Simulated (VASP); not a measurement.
# Ta2AlF3 (R-3m) in VASP: notebook, part 3 of 3

VASP 6.6.1. The steps go on from the part before.

## 4. Relaxation of cell and atoms, PBE

This run uses another cell than the first one, of 14.04 Å³/atom.

Contents of INCAR:

```
SYSTEM = Ta2AlF3
PREC = Accurate ; ENCUT = 600
EDIFF = 1E-6 ; ISMEAR = 0
SIGMA = 0.1 ; LREAL = .False.
LASPH = .True. ; NELM = 100
ALGO = Normal ; ISIF = 3
LWAVE = .False. ; LCHARG = .False.
GGA = PE ; IBRION = 2
NSW = 90 ; EDIFFG = -0.04
```

Contents of KPOINTS:

```
regular mesh
0
Gamma
  6 6 6
  0 0 0
```

Contents of POSCAR:

```
Ta2AlF3
1.0
    2.5480661600      1.4711266800      3.7462167300
   -2.5480661600      1.4711266800      3.7462167300
    0.0000000000     -2.9422533700      3.7462167300
Ta Al F
2 1 3
Direct
    0.8720504600      0.8720504600      0.8720504600
    0.1279495400      0.1279495400      0.1279495400
    0.5000000000      0.5000000000      0.5000000000
    0.5000000000      0.5000000000      0.0000000000
    0.0000000000      0.5000000000      0.5000000000
    0.5000000000      0.0000000000      0.5000000000
```

Potentials or basis: VASP PAW PBE potentials, release 64 (Ta_pv, Al, F).

Launch:

```console
cat potpaw_PBE.64/Ta_pv/POTCAR potpaw_PBE.64/Al/POTCAR potpaw_PBE.64/F/POTCAR > POTCAR
mpirun -np 1 vasp_std > vasp.out
```

OUTCAR:

```text
SYSTEM = Ta2AlF3
   PREC = Accurate
   ENCUT = 600
   EDIFF = 1E-6
   ISMEAR = 0
   LREAL = .False.
   LASPH = .True.
   NELM = 100
   ISIF = 3
   GGA = PE
   IBRION = 2
   NSW = 90
   EDIFFG = -0.04

 ion  position               nearest neighbor table
   1  0.872  0.872  0.872-   4 2.74   5 2.74   6 2.74   2 2.88   3 2.97   3 2.97   3 2.97   2 3.07
                             2 3.07   2 3.07
   2  0.128  0.128  0.128-   4 2.74   5 2.74   6 2.74   1 2.88   3 2.97   3 2.97   3 2.97   1 3.07
                             1 3.07   1 3.07
   3  0.500  0.500  0.500-   5 2.38   6 2.38   6 2.38   5 2.38   4 2.38   4 2.38   1 2.97   2 2.97
                             1 2.97   2 2.97   1 2.97   2 2.97
   4  0.500  0.500  0.000-   3 2.38   3 2.38   1 2.74   2 2.74
   5  0.000  0.500  0.500-   3 2.38   3 2.38   1 2.74   2 2.74
   6  0.500  0.000  0.500-   3 2.38   3 2.38   1 2.74   2 2.74

  LATTYP: Found a trigonal (rhomboedric) cell.
 ALAT       =     4.7635065501
 COS(alpha) =     0.4277341073

  Lattice vectors:

 A1 = (   2.5480661600,   1.4711266800,   3.7462167300)
 A2 = (  -2.5480661600,   1.4711266800,   3.7462167300)
 A3 = (   0.0000000000,  -2.9422533700,   3.7462167300)

Analysis of symmetry for initial positions (statically):
=====================================================================
 Subroutine PRICEL returns:
 Original cell was already a primitive cell.

 Routine SETGRP: Setting up the symmetry group for a
 trigonal (rhombohedral) supercell.

 Subroutine GETGRP returns: Found 12 space group operations
 (whereof 12 operations were pure point group operations)
 out of a pool of 12 trial point group operations.

The static configuration has the point symmetry D_3d.

Analysis of symmetry for dynamics (positions and initial velocities):
=====================================================================
 Subroutine PRICEL returns:
[... 158 lines left out ...]

 number of electron      45.9999998 magnetization

 Free energy of the ion-electron system (eV)
  ---------------------------------------------------
  ext. energy  EPLUGINS =         0.00000000
  ---------------------------------------------------
  free energy    TOTEN  =       -36.35558541 eV

  energy without entropy =      -36.33418101  energy(sigma->0) =      -36.34488321

------------------------ aborting loop because EDIFF is reached ----------------------------------------

  FORCE on cell =-STRESS in cart. coord.  units (eV):
  Direction    XX          YY          ZZ          XY          YZ          ZX
  --------------------------------------------------------------------------------------
  -------------------------------------------------------------------------------------
  Total       -4.3909993     -4.3909993     -1.8687563      0.0000000      0.0000000      0.0000000
  in kB      -83.4966451    -83.4966451    -35.5351638      0.0000000      0.0000000      0.0000000
  external PRESSURE =     -67.5094847 kB  Pullay stress =       0.0000000 kB
[... 101 lines left out ...]
  FREE ENERGIE OF THE ION-ELECTRON SYSTEM (eV)
  ---------------------------------------------------
  free  energy   TOTEN  =       -36.5280715613 eV

  energy  without entropy=      -36.5113499901  energy(sigma->0) =      -36.51971078

[... ionic steps 4 to 7 ...]

--------------------------------------- Ionic step        8  -------------------------------------------

 number of electron      46.0000004 magnetization

------------------------ aborting loop because EDIFF is reached ----------------------------------------
[... 75 lines left out ...]
--------------------------------------- Ionic step       10  -------------------------------------------

 number of electron      45.9999998 magnetization

 Free energy of the ion-electron system (eV)
  ---------------------------------------------------
  ext. energy  EPLUGINS =         0.00000000
  ---------------------------------------------------
  free energy    TOTEN  =       -36.56516713 eV

  energy without entropy =      -36.54999874  energy(sigma->0) =      -36.55758293

 E-fermi :   5.7101     XC(G=0): -11.4027

 val. band max:        5.7086626318   @ k =   0.5000   0.5000   0.3333
 cond. band min:       5.7293034297   @ k =   0.5000   0.5000   0.3333
 fundamental gap:      0.0206407980
 Fermi energy:         5.7100929182

 k-point     1 :       0.0000    0.0000    0.0000
  band No.  band energies     occupation
      1     -29.5557      2.00000
      2     -29.4485      2.00000
      3     -29.4484      2.00000
      4     -29.4484      2.00000
      5     -29.1222      2.00000
      6     -29.1222      2.00000
[... 709 lines left out ...]
     26       7.1680      0.00000
     27       7.3526      0.00000

 [... further k-points ...]

------------------------ aborting loop because EDIFF is reached ----------------------------------------

  FORCE on cell =-STRESS in cart. coord.  units (eV):
  Direction    XX          YY          ZZ          XY          YZ          ZX
  --------------------------------------------------------------------------------------
  -------------------------------------------------------------------------------------
  Total       -0.1959185     -0.1959185      0.0636469      0.0000000     -0.0000000     -0.0000000
  in kB       -3.9059435     -3.9059435      1.2689005      0.0000000     -0.0000000     -0.0000000
  external PRESSURE =      -2.1809955 kB  Pullay stress =       0.0000000 kB
[... 21 lines left out ...]
  FREE ENERGIE OF THE ION-ELECTRON SYSTEM (eV)
  ---------------------------------------------------
  free  energy   TOTEN  =       -36.5651671298 eV

  energy  without entropy=      -36.5499987365  energy(sigma->0) =      -36.55758293

 reached required accuracy - stopping structural energy minimisation
```

OSZICAR:

```text
N       E                     dE             d eps       ncg     rms          rms(c)
DAV:   1     0.434065080957E+03    0.43407E+03   -0.27719E+04  1728   0.188E+03
DAV:   2    -0.728718489701E+01   -0.44135E+03   -0.43135E+03  1987   0.469E+02
DAV:   3    -0.389947597819E+02   -0.31708E+02   -0.30999E+02  2127   0.115E+02
[... 86 lines left out ...]
DAV:   3    -0.365653853018E+02    0.18472E-03   -0.18507E-02  2252   0.824E-01    0.242E-01
DAV:   4    -0.365651439083E+02    0.24139E-03   -0.19132E-03  1996   0.290E-01    0.852E-02
DAV:   5    -0.365651618867E+02   -0.17978E-04   -0.15294E-04  2011   0.833E-02    0.348E-02
DAV:   6    -0.365651675409E+02   -0.56541E-05   -0.26698E-05  1943   0.370E-02    0.102E-02
DAV:   7    -0.365651671298E+02    0.41102E-06   -0.39151E-06  1754   0.144E-02
  10 F= -.36565167E+02 E0= -.36557583E+02  d E =-.504383E-02
```

It took 10 min on 1 thread of Intel Xeon Platinum 8259CL at 2.50GHz (Skylake/Cascade Lake), shared host; peak memory 0.3 GiB.

What came out:

| Quantity | Value |
| --- | --- |
| Free energy | -36.5652 eV |
| Relaxed volume | 13.39 Å³/atom |
| Relaxed cell | a = 4.630 Å, b = 4.630 Å, c = 4.630 Å, α = 66.75°, β = 66.75°, γ = 66.75° |
| Space group after relaxing (to 0.1 Å) | R-3m (No. 166) |
| Energy gained by relaxing | 34.9 meV/atom |
| Ionic steps | 10 |
| Pressure after relaxing | -0.2 GPa |
| Largest force after relaxing | 0.034 eV/Å |
| Band gap on the k mesh | zero (bands 23 and 24 overlap by 0.31 eV) |

Forces in eV/Å, atoms in the order of the input:
```
Ta   0.000  0.000 -0.034
Ta   0.000  0.000  0.034
Al   0.000  0.000  0.000
F    0.000  0.000  0.000
F    0.000  0.000  0.000
F    0.000  0.000  0.000
```

Step by step:
| step | energy change (eV) | largest force (eV/Å) | pressure (GPa) | volume (Å³) |
| --- | --- | --- | --- | --- |
| 1 | 0.0000 | 0.8797 | -6.75 | 84.26 |
| 2 | -0.1595 | 0.1379 | 3.20 | 77.23 |
| 3 | -0.1725 | 0.3124 | 0.73 | 78.64 |
| 4 | -0.1792 | 0.0923 | -0.07 | 79.09 |
| 5 | -0.1793 | 0.0763 | -0.11 | 79.13 |
| 6 | -0.1839 | 0.0782 | -0.12 | 79.20 |
| 7 | -0.1949 | 0.1050 | -0.08 | 79.41 |
| 8 | -0.2045 | 0.1743 | 0.26 | 79.78 |
| 9 | -0.2072 | 0.1190 | 0.11 | 79.96 |
| 10 | -0.2096 | 0.0344 | -0.22 | 80.36 |

Final structure:
```
CELL_PARAMETERS angstrom
2.54711 1.47058 3.57580
-2.54711 1.47058 3.57580
0.00000 -2.94115 3.57580
ATOMIC_POSITIONS crystal
Ta 0.85513 0.85513 0.85513
Ta 0.14487 0.14487 0.14487
Al 0.50000 0.50000 0.50000
F 0.50000 0.50000 0.00000
F 0.00000 0.50000 0.50000
F 0.50000 0.00000 0.50000
```

Caveat: spin-orbit coupling is left out, which moves the levels of the heavy elements.

## 5. Overview

| task | cell | cutoff (eV) | gap on the mesh (eV) | pressure (GPa) | largest force (eV/Å) |
| --- | --- | --- | --- | --- | --- |
| single point | a = 4.636 Å, angles 66.6°, 6 atoms, atomic positions A | 520 | none | -0.4 | - |
| single point | a = 4.764 Å, angles 64.7°, 6 atoms, atomic positions B | 520 | none | -6.7 | 0.88 |
| relaxation of cell and atoms | relaxed from a = 4.764 Å, angles 64.7°, 6 atoms, atomic positions B | 600 | none | -0.2 | 0.03 |

Alike in all rows: level PBE; potentials or basis VASP PAW PBE potentials, release 64 (Ta_pv, Al, F); no spin polarisation; k mesh 6 × 6 × 6; smearing gaussian 0.1 eV.

Caveats: spin-orbit coupling is left out, which moves the levels of the heavy elements; the cell stands under tension (at least some runs).

Total energies depend on the potentials used, so only differences within one code and one set of settings carry meaning.

The gap in the log of VASP goes by the Fermi energy; the results here count the filled bands.